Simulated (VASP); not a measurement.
# LaNbO (P4/mmm) in VASP: a series of runs, part 2 of 2

VASP 6.6.1.

### 4 Relaxation of cell and atoms, PBE

This run uses another cell than the first one, of 21.04 Å³/atom.

INCAR reads:

```
SYSTEM = LaNbO
PREC     = Accurate       ! precision mode
ENCUT    = 600            ! plane-wave cutoff, eV
EDIFF    = 1E-7           ! SCF threshold, eV
ISMEAR   = 0              ! smearing method
SIGMA    = 0.2            ! smearing width, eV
LREAL    = .False.        ! projectors in reciprocal space
LASPH    = .True.         ! aspherical terms in the spheres
NELM     = 200            ! most SCF steps
ALGO     = Normal         ! electronic algorithm
ISIF     = 3              ! what is computed and relaxed
LWAVE    = .False.        ! write WAVECAR
LCHARG   = .False.        ! write CHGCAR
GGA      = PE             ! functional
IBRION   = 2              ! ionic algorithm
NSW      = 36             ! ionic steps
EDIFFG   = -0.08          ! ionic threshold
GGA_COMPAT= .False.      
NELMIN   = 4            
LMAXMIX  = 6              ! l up to which the mixer works
```

KPOINTS reads:

```
regular mesh
0
Gamma
  5 5 5
  0 0 0
```

POSCAR reads:

```
LaNbO
1.0
    3.9881530200      0.0000000000      0.0000000000
    0.0000000000      3.9881530200      0.0000000000
    0.0000000000      0.0000000000      3.9683192200
La Nb O
1 1 1
Direct
    0.5000000000      0.5000000000      0.5000000000
    0.0000000000      0.0000000000      0.0000000000
    0.0000000000      0.0000000000      0.5000000000
```

Potentials or basis: VASP PAW PBE potentials, release 64 (La, Nb_sv, O).

Command:

```bash
> cat potpaw_PBE.64/La/POTCAR potpaw_PBE.64/Nb_sv/POTCAR potpaw_PBE.64/O/POTCAR > POTCAR
> mpirun -np 1 vasp_std > vasp.out
```

OUTCAR:

```text
SYSTEM = LaNbO
   PREC = Accurate
   ENCUT = 600
   EDIFF = 1E-7
   ISMEAR = 0
   LREAL = .False.
   LASPH = .True.
   NELM = 200
   ISIF = 3
   GGA = PE
   IBRION = 2
   NSW = 36
   EDIFFG = -0.08
   NELMIN = 4

 ion  position               nearest neighbor table
   1  0.500  0.500  0.500-   3 2.82   3 2.82   3 2.82   3 2.82
   2  0.000  0.000  0.000-   3 1.98   3 1.98
   3  0.000  0.000  0.500-   2 1.98   2 1.98   1 2.82   1 2.82   1 2.82   1 2.82

  LATTYP: Found a simple tetragonal cell.
 ALAT       =     3.9881530200
 C/A-ratio  =     0.9950268207

  Lattice vectors:

 A1 = (   3.9881530200,   0.0000000000,   0.0000000000)
 A2 = (   0.0000000000,   3.9881530200,   0.0000000000)
 A3 = (   0.0000000000,   0.0000000000,   3.9683192200)

Analysis of symmetry for initial positions (statically):
=====================================================================
 Subroutine PRICEL returns:
[... 248 lines left out ...]
 fundamental gap:      0.0569897290
 Fermi energy:         9.6300289695

 k-point     1 :       0.0000    0.0000    0.0000
  band No.  band energies     occupation
      1     -45.7509      2.00000
      2     -22.8593      2.00000
      3     -22.1074      2.00000
      4     -21.6745      2.00000
      5     -21.6745      2.00000
      6     -10.7411      2.00000
[... 495 lines left out ...]
--------------------------------------- Ionic step        6  -------------------------------------------

 number of electron      29.9999998 magnetization

 Free energy of the ion-electron system (eV)
  ---------------------------------------------------
  ext. energy  EPLUGINS =         0.00000000
  ---------------------------------------------------
  free energy    TOTEN  =       -24.48744843 eV

  energy without entropy =      -24.42131728  energy(sigma->0) =      -24.45438285

 E-fermi :  10.0477     XC(G=0): -11.2095

 val. band max:       10.0033587295   @ k =   0.4000   0.0000   0.2000
 cond. band min:      10.0615512954   @ k =   0.2000   0.0000   0.2000
 fundamental gap:      0.0581925659
 Fermi energy:        10.0476527405

 k-point     1 :       0.0000    0.0000    0.0000
  band No.  band energies     occupation
      1     -45.2905      2.00000
      2     -22.3808      2.00000
      3     -21.6810      2.00000
      4     -21.2186      2.00000
      5     -21.2186      2.00000
      6     -10.4885      2.00000
[... 415 lines left out ...]
  FREE ENERGIE OF THE ION-ELECTRON SYSTEM (eV)
  ---------------------------------------------------
  free  energy   TOTEN  =       -24.4874484280 eV

  energy  without entropy=      -24.4213172751  energy(sigma->0) =      -24.45438285

 reached required accuracy - stopping structural energy minimisation
```

OSZICAR:

```text
N       E                     dE             d eps       ncg     rms          rms(c)
DAV:   1     0.385376061028E+03    0.38538E+03   -0.14475E+04   692   0.254E+03
[... 79 lines left out ...]
DAV:   2    -0.244874636089E+02    0.83809E-04   -0.41000E-04  1322   0.251E-01    0.284E-02
DAV:   3    -0.244874440590E+02    0.19550E-04   -0.59946E-05  1148   0.799E-02    0.949E-03
DAV:   4    -0.244874453407E+02   -0.12818E-05   -0.18509E-05  1354   0.263E-02    0.503E-03
DAV:   5    -0.244874464964E+02   -0.11557E-05   -0.13706E-06  1106   0.104E-02    0.415E-03
DAV:   6    -0.244874473486E+02   -0.85223E-06   -0.29150E-07   919   0.485E-03    0.238E-03
DAV:   7    -0.244874483708E+02   -0.10221E-05   -0.90500E-07  1214   0.700E-03    0.795E-04
DAV:   8    -0.244874484280E+02   -0.57245E-07   -0.64206E-08   491   0.265E-03
   6 F= -.24487448E+02 E0= -.24454383E+02  d E =-.240856E-01
```

CONTCAR:

```text
LaNbO
   1.00000000000000
     3.6715000313956203    0.0000000000000000    0.0000000000000000
     0.0000000000000000    3.6715000313956203   -0.0000000000000000
     0.0000000000000000    0.0000000000000000    4.1667356761667733
  La              Nb              O
     1     1     1
Direct
     0.5000000000000000    0.5000000000000000    0.5000000000000000
     0.0000000000000000    0.0000000000000000    0.0000000000000000
     0.0000000000000000    0.0000000000000000    0.5000000000000000

  0.00000000E+00  0.00000000E+00  0.00000000E+00
  0.00000000E+00  0.00000000E+00  0.00000000E+00
  0.00000000E+00  0.00000000E+00  0.00000000E+00
```

Run time: 3.6 min. Hardware: 1 thread of Intel Xeon 8481C, shared host; peak memory 0.22 GiB.

What came out:

```
Free energy                           : -24.4874 eV
Relaxed volume                        : 18.72 Å³/atom
Relaxed cell                          : a = 3.672 Å, b = 3.672 Å, c = 4.167 Å, α = 90.00°, β = 90.00°, γ = 90.00°
Space group after relaxing (to 0.1 Å) : P4/mmm (No. 123)
Energy gained by relaxing             : 126.5 meV/atom
Ionic steps                           : 6
Pressure after relaxing               : 0.0 GPa
Band gap on the k mesh                : zero (bands 15 and 16 overlap by 1.23 eV)
```

Stress tensor (GPa, compression positive):
```
 0.35  0.00  0.00
 0.00  0.35  0.00
 0.00  0.00 -0.66
```

The path:
```csv
step,energy change (eV),largest force (eV/Å),pressure (GPa),volume (Å³)
1,0.0000,0.0000,-3.15,63.12
2,-0.3334,0.0000,-4.52,59.20
3,-0.3554,0.0000,-3.89,58.14
4,-0.3231,0.0000,6.92,53.42
5,-0.3794,0.0000,-0.07,56.21
6,-0.3794,0.0000,0.01,56.17
```

Final structure:
```
La Nb O
1.0
     3.67150    0.00000    0.00000
     0.00000    3.67150    0.00000
     0.00000    0.00000    4.16674
La Nb O
1 1 1
Cartesian
  1.8358 1.8358 2.0834
  0.0000 0.0000 0.0000
  0.0000 0.0000 2.0834
```

Caveat: spin-orbit coupling is left out, which moves the levels of the heavy elements.

### 5 Relaxation of cell and atoms, PBE

This run uses another cell than the first one, of 21.40 Å³/atom.

INCAR reads:

```
SYSTEM = LaNbO
  PREC = Accurate
  ENCUT = 600
  EDIFF = 1E-7
  ISMEAR = 0
  SIGMA = 0.2
  LREAL = .FALSE.
  LASPH = .TRUE.
  NELM = 200
  ALGO = Normal
  ISIF = 3
  LWAVE = .FALSE.
  LCHARG = .FALSE.
  GGA = PE
  IBRION = 2
  NSW = 36
  EDIFFG = -0.08
  GGA_COMPAT = .FALSE.
  NELMIN = 4
  LMAXMIX = 6
```

KPOINTS reads:

```
regular mesh
0
G
  5 5 5
  0 0 0
```

POSCAR reads:

```
LaNbO
1.0
    3.8502687900      0.0000000000      0.0000000000
    0.0000000000      3.8502687900      0.0000000000
    0.0000000000      0.0000000000      4.3312315500
La Nb O
1 1 1
Direct
    0.0000000000      0.0000000000      0.0000000000
    0.5000000000      0.5000000000      0.0000000000
    0.0000000000      0.0000000000      0.5000000000
```

Potentials or basis: VASP PAW PBE potentials, release 64 (La, Nb_sv, O).

Command:

```bash
> cat potpaw_PBE.64/La/POTCAR potpaw_PBE.64/Nb_sv/POTCAR potpaw_PBE.64/O/POTCAR > POTCAR
> mpirun -np 1 vasp_std > vasp.out
```

OUTCAR:

```text
SYSTEM = LaNbO
   PREC = Accurate
   ENCUT = 600
   EDIFF = 1E-7
   ISMEAR = 0
   LREAL = .FALSE.
   LASPH = .TRUE.
   NELM = 200
   ISIF = 3
   GGA = PE
   IBRION = 2
   NSW = 36
   EDIFFG = -0.08
   NELMIN = 4

 ion  position               nearest neighbor table
   1  0.000  0.000  0.000-   3 2.17   3 2.17   2 2.72   2 2.72   2 2.72   2 2.72
   2  0.500  0.500  0.000-   1 2.72   1 2.72   1 2.72   1 2.72
   3  0.000  0.000  0.500-   1 2.17   1 2.17

  LATTYP: Found a simple tetragonal cell.
 ALAT       =     3.8502687900
 C/A-ratio  =     1.1249166711

  Lattice vectors:

 A1 = (   3.8502687900,   0.0000000000,   0.0000000000)
 A2 = (   0.0000000000,   3.8502687900,   0.0000000000)
 A3 = (   0.0000000000,   0.0000000000,   4.3312315500)

Analysis of symmetry for initial positions (statically):
=====================================================================
 Subroutine PRICEL returns:
 Original cell was already a primitive cell.

 Routine SETGRP: Setting up the symmetry group for a
 simple tetragonal supercell.

 Subroutine GETGRP returns: Found 16 space group operations
 (whereof 16 operations were pure point group operations)
 out of a pool of 16 trial point group operations.

The static configuration has the point symmetry D_4h.

Analysis of symmetry for dynamics (positions and initial velocities):
=====================================================================
 Subroutine PRICEL returns:
 Original cell was already a primitive cell.
[... 139 lines left out ...]
 maximum number of plane-waves:      2161
 NGX is ok and might be reduce to    32

--------------------------------------- Ionic step        1  -------------------------------------------

 number of electron      29.9999996 magnetization

 Free energy of the ion-electron system (eV)
  ---------------------------------------------------
  ext. energy  EPLUGINS =         0.00000000
  ---------------------------------------------------
  free energy    TOTEN  =       -17.48162954 eV

  energy without entropy =      -17.35371923  energy(sigma->0) =      -17.41767438

 E-fermi :   7.3049     XC(G=0): -10.1674

 val. band max:        7.2465611518   @ k =   0.2000   0.2000   0.4000
 cond. band min:       7.3123029087   @ k =   0.2000   0.0000   0.4000
 fundamental gap:      0.0657417569
 Fermi energy:         7.3048968135

 k-point     1 :       0.0000    0.0000    0.0000
  band No.  band energies     occupation
      1     -47.5477      2.00000
      2     -23.8267      2.00000
      3     -23.7384      2.00000
      4     -23.7384      2.00000
      5     -23.5925      2.00000
      6     -10.0256      2.00000
[... 680 lines left out ...]
--------------------------------------- Ionic step        9  -------------------------------------------

 number of electron      30.0000001 magnetization

 Free energy of the ion-electron system (eV)
  ---------------------------------------------------
  ext. energy  EPLUGINS =         0.00000000
  ---------------------------------------------------
  free energy    TOTEN  =       -18.35221599 eV

  energy without entropy =      -18.19043121  energy(sigma->0) =      -18.27132360

 E-fermi :   4.1464     XC(G=0):  -8.7161

 val. band max:        4.1437574805   @ k =   0.4000   0.0000   0.2000
 cond. band min:       4.1655729096   @ k =   0.2000   0.0000   0.4000
 fundamental gap:      0.0218154291
 Fermi energy:         4.1463713701

 k-point     1 :       0.0000    0.0000    0.0000
  band No.  band energies     occupation
      1     -51.2709      2.00000
      2     -27.5241      2.00000
      3     -27.2190      2.00000
      4     -27.2190      2.00000
      5     -26.7527      2.00000
      6     -12.6827      2.00000
[... 415 lines left out ...]
  FREE ENERGIE OF THE ION-ELECTRON SYSTEM (eV)
  ---------------------------------------------------
  free  energy   TOTEN  =       -18.3522159886 eV

  energy  without entropy=      -18.1904312087  energy(sigma->0) =      -18.27132360

 reached required accuracy - stopping structural energy minimisation
```

OSZICAR:

```text
N       E                     dE             d eps       ncg     rms          rms(c)
DAV:   1     0.394795083615E+03    0.39480E+03   -0.14625E+04   692   0.251E+03
DAV:   2     0.487048744385E+02   -0.34609E+03   -0.33121E+03   943   0.467E+02
DAV:   3    -0.137265955286E+02   -0.62431E+02   -0.60569E+02  1061   0.244E+02
DAV:   4    -0.212252824214E+02   -0.74987E+01   -0.70396E+01  1329   0.675E+01
[... 128 lines left out ...]
DAV:   5    -0.183522278708E+02    0.50179E-04   -0.56101E-04  1095   0.203E-01    0.364E-02
DAV:   6    -0.183522162386E+02    0.11632E-04   -0.68088E-05  1119   0.738E-02    0.110E-02
DAV:   7    -0.183522163848E+02   -0.14614E-06   -0.12633E-05   999   0.227E-02    0.559E-03
DAV:   8    -0.183522159943E+02    0.39047E-06   -0.28181E-06  1042   0.132E-02    0.106E-03
DAV:   9    -0.183522159886E+02    0.57598E-08   -0.23132E-07   587   0.491E-03
   9 F= -.18352216E+02 E0= -.18271324E+02  d E =-.134426E-02
```

Run time: 6.5 min. Hardware: 1 thread of Intel Xeon (Emerald Rapids), shared host; peak memory 0.23 GiB.

What came out:

```
Free energy                           : -18.3522 eV
Relaxed volume                        : 30.34 Å³/atom
Relaxed cell                          : a = 4.599 Å, b = 4.599 Å, c = 4.303 Å, α = 90.00°, β = 90.00°, γ = 90.00°
Space group after relaxing (to 0.1 Å) : P4/mmm (No. 123)
Energy gained by relaxing             : 290.2 meV/atom
Ionic steps                           : 9
Pressure after relaxing               : 0.0 GPa
Band gap on the k mesh                : zero (bands 15 and 16 overlap by 0.43 eV)
```

The path:
| step | energy change (eV) | largest force (eV/Å) | pressure (GPa) | volume (Å³) |
| --- | --- | --- | --- | --- |
| 1 | 0.0000 | 0.0000 | 13.00 | 64.21 |
| 2 | -0.5732 | 0.0000 | -0.83 | 81.70 |
| 3 | -0.5732 | 0.0000 | -1.03 | 82.25 |
| 4 | -0.8229 | 0.0000 | 0.82 | 85.16 |
| 5 | -0.8469 | 0.0000 | 1.82 | 86.19 |
| 6 | -0.8686 | 0.0000 | -0.01 | 91.96 |
| 7 | -0.8692 | 0.0000 | 0.25 | 91.07 |
| 8 | -0.8698 | 0.0000 | -0.19 | 90.99 |
| 9 | -0.8706 | 0.0000 | 0.00 | 91.03 |

Final structure:
```
CELL_PARAMETERS angstrom
4.59932 0.00000 0.00000
0.00000 4.59932 0.00000
0.00000 0.00000 4.30303
ATOMIC_POSITIONS crystal
La 0.00000 0.00000 0.00000
Nb 0.50000 0.50000 0.00000
O 0.00000 0.00000 0.50000
```

Levels at points of the mesh, in eV from the Fermi level:
| k point | band 13 | band 14 | band 15 | band 16 | band 17 | band 18 |
| --- | --- | --- | --- | --- | --- | --- |
| (0.00, 0.00, 0.00) | -1.59 | -0.93 | -0.59 | -0.26 | 0.42 | 0.42 |

Caveat: the volume moved by over 15 % at a fixed basis, so the end points are rough; spin-orbit coupling is left out, which moves the levels of the heavy elements.

### 6 Single point, PBE

This run uses another cell than the first one, of 17.17 Å³/atom.

INCAR reads:

```
SYSTEM = LaNbO
PREC = Accurate
ENCUT = 600
EDIFF = 1E-6
ISMEAR = 0
SIGMA = 0.2
LREAL = .False.
LASPH = .True.
NELM = 200
ALGO = Normal
ISIF = 2
LWAVE = .False.
LCHARG = .False.
GGA = PE
NBANDS = 22
GGA_COMPAT = .False.
LMAXMIX = 6
```

KPOINTS reads:

```
Automatic mesh
0
Gamma
  5 5 5
  0 0 0
```

POSCAR reads:

```
LaNbO
1.0
    3.1236797415      0.0000000000      0.0000000000
    0.0000000000      3.1236797415      0.0000000000
    0.0000000000      0.0000000000      5.2792989397
La Nb O
1 1 1
Direct
    0.5000000000      0.5000000000      0.9233145809
    0.0000000000      0.0000000000      0.4233151932
    0.5000000000      0.5000000000      0.4233156959
```

Potentials or basis: VASP PAW PBE potentials, release 64 (La, Nb_sv, O).

Command:

```bash
> cat potpaw_PBE.64/La/POTCAR potpaw_PBE.64/Nb_sv/POTCAR potpaw_PBE.64/O/POTCAR > POTCAR
> mpirun -np 1 vasp_std > vasp.out
```

It took 55 s on 1 thread of Intel Xeon 8481C, shared host; peak memory 0.2 GiB.

Results (log left out):

| Property | Result |
| --- | --- |
| Free energy | -23.7112 eV |
| Pressure | -0.3 GPa |
| Band gap on the k mesh | zero (bands 15 and 16 overlap by 1.39 eV) |

Stress tensor (GPa, compression positive):
```
-0.11  0.00  0.00
 0.00 -0.11  0.00
 0.00  0.00 -0.60
```

Levels at points of the mesh, in eV from the Fermi level:
```csv
k point,band 11,band 12,band 13,band 14,band 15,band 16,band 17,band 18,band 19,band 20
"(0.00, 0.00, 0.00)",-5.46,-5.31,-3.43,-3.17,-0.56,0.27,0.27,0.86,1.15,1.58
```

Caveat: the k points lie up to 0.40 Å⁻¹ apart, too coarse for converged energies and pressures of a metal; spin-orbit coupling is left out, which moves the levels of the heavy elements.

### 7 Summary

| task | cell | gap on the mesh (eV) | pressure (GPa) | relaxed volume (Å³/atom) |
| --- | --- | --- | --- | --- |
| single point | a = 3.690, b = 3.690, c = 4.157 Å, 3 atoms, atomic positions A | none | -0.6 | - |
| relaxation of cell and atoms | relaxed from a = 3.803, b = 3.803, c = 3.736 Å, 3 atoms, atomic positions B | none | 0.0 | 16.93 |
| relaxation of cell and atoms | relaxed from a = 3.988, b = 3.988, c = 3.968 Å, 3 atoms, atomic positions A | none | 0.0 | 18.72 |
| relaxation of cell and atoms | relaxed from a = 3.850, b = 3.850, c = 4.331 Å, 3 atoms, atomic positions C | none | 0.0 | 30.34 |
| single point | a = 3.124, b = 3.124, c = 5.279 Å, 3 atoms, atomic positions B | none | -0.3 | - |

Alike in all rows: level PBE; potentials or basis VASP PAW PBE potentials, release 64 (La, Nb_sv, O); no spin polarisation; k mesh 5 × 5 × 5; cutoff (eV) 600; smearing gaussian 0.2 eV.

Caveats: some runs use coarse meshes; spin-orbit coupling is left out, which moves the levels of the heavy elements; a cell axis changed by over 15 % at a fixed basis, so the end point is rough (at least some runs); the volume moved by over 15 % at a fixed basis, so the end points are rough (at least some runs).

Total energies depend on the potentials used, so only differences within one code and one set of settings carry meaning.

The gap in the log of VASP goes by the Fermi energy; the results here count the filled bands.